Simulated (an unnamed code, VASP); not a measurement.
# Cs: VASP beside the unnamed code

Contents of POSCAR:

```
Cs
1.0
    5.2380945444      0.0000000000      0.0000000000
   -2.6190472722      4.5363229429      0.0000000000
    0.0000000000      0.0000000000     10.4550747288
Cs
2
Direct
    0.3333333333      0.6666666667      0.2500000000
    0.6666666667      0.3333333333      0.7500000000
```

The input INCAR.step1:

```
SYSTEM = Cs
PREC = Accurate
ENCUT = 520
ISMEAR = 0
SIGMA = 0.15
LREAL = .False.
LASPH = .True.
NELM = 80
NBANDS = 16
GGA = PE
ALGO = Normal
EDIFF = 1E-4
LWAVE = .True.
LCHARG = .False.
```

INCAR.step2

```
SYSTEM = Cs
PREC = Accurate
ENCUT = 520
EDIFF = 1E-6
ISMEAR = 0
SIGMA = 0.15
LREAL = .False.
LASPH = .True.
NELM = 80
ALGO = Normal
ISIF = 2
LWAVE = .False.
LCHARG = .False.
METAGGA = R2SCAN
LMIXTAU = .True.
NBANDS = 16
ISTART = 1
```

KPOINTS

```
regular mesh
0
Gamma
  6 6 2
  0 0 0
```

Input for the unnamed code:

```yaml
crystal:
  lattice:
    - [5.2380945444, 0.0, 0.0]
    - [-2.6190472722, 4.5363229429, 0.0]
    - [0.0, 0.0, 10.4550747288]
  atoms:
    - { symbol: Cs, position: [0.3333333333, 0.6666666667, 0.25] }
    - { symbol: Cs, position: [0.6666666667, 0.3333333333, 0.75] }
basis:
  ecutwfc: 500
kpoints:
  mp_grid: { grid: [6, 6, 2] }
hamiltonian:
  xc: r2scan
scf:
  occupations: { method: gaussian, width: 0.15 }
output:
  forces: true
  stress: true
  eigenvalues: true
```

Alike in both runs: task single point; functional r2SCAN; k mesh 6 × 6 × 2; occupations gaussian, width 0.15 eV; no spin polarisation.

|  | VASP | unnamed code |
| --- | --- | --- |
| version | VASP 6.6.1 | unnamed code |
| potentials or method | VASP PAW PBE potentials, release 64 (Cs_sv) | scalar-relativistic, plane waves, PAW |
| plane-wave cutoff (eV) | 520 | 500 |
| valence electrons in the cell | 18 | 18 |

|  | VASP | unnamed code | unnamed code less VASP |
| --- | --- | --- | --- |
| gap on the k mesh at the Fermi level (eV) | none | none | - |
| pressure (GPa) | 0.1 | 0.0 | 0.00 |
| traceless stress, the component that is largest in VASP (GPa) | -0.48 | -0.48 | +0.003 |

VASP's potentials were made for PBE, not for r2SCAN. A gap of «none» marks a metal or a gap that the smearing closes.

Neither program's run includes spin-orbit coupling.

Cost of the runs:

- unnamed code: 18 s of wall time on 1 thread of an Arm Neoverse N1, started by `dft run input.yaml --threads 1 --pin off --max-ram 1536MiB --backend cpu --events-out ev --progress --plain --runs-dir out`.

Each time is that of a single run on a shared host, so it is rough. A time includes anything else that the run computed. The unnamed code was a development build. These times show the scale of the cost.
